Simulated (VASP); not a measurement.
Here is a VASP 6.6.1 calculation.

Contents of POSCAR:

```
Zn
1.0
    0.0000000000      1.9777881408      1.9777881408
    1.9777881408      0.0000000000      1.9777881408
    1.9777881408      1.9777881408      0.0000000000
Zn
1
Direct
    0.0000000000      0.0000000000      0.0000000000
```

INCAR.step1

```
  PREC = Accurate
  ENCUT = 520
  EDIFF = 1E-5
  ISMEAR = -1
  SIGMA = 0.05
  LREAL = False
  LASPH = True
  NELM = 60
  ALGO = Normal
  ISIF = 2
  LWAVE = True
  LCHARG = False
  GGA = PE
  NBANDS = 12
```

Contents of INCAR.step2:

```
  PREC = Accurate
  ENCUT = 520
  EDIFF = 1E-6
  ISMEAR = -1
  SIGMA = 0.05
  LREAL = False
  LASPH = True
  NELM = 60
  ALGO = Normal
  ISIF = 2
  LWAVE = False
  LCHARG = False
  GGA = PE
  LHFCALC = True
  AEXX = 0.25
  PRECFOCK = Normal
  ISTART = 1
  NBANDS = 12
```

The input KPOINTS:

```
regular mesh
0
Gamma
  8 8 8
```

Potentials or basis: VASP PAW PBE potentials, release 64 (Zn).

Run with:

```sh
$ cat potpaw_PBE.64/Zn/POTCAR > POTCAR
$ cp INCAR.step1 INCAR
$ mpirun -np 1 vasp_std > vasp.out
$ cp INCAR.step2 INCAR
$ mpirun -np 1 vasp_std > vasp.out
```

(1) Estimate the pressure.

(2) What does it give for the band gap on the k mesh?

Results:

(1) -1.3 GPa.

(2) zero (bands 6 and 7 overlap by 4.49 eV).

Caveat: the PAW data sets were made with another functional, which shifts forces and pressure a little.

Timing: the PBE0 single point behind this took 18 min of wall time on one MPI rank of AMD EPYC 9R45 (Zen 5). The host was shared with other jobs.
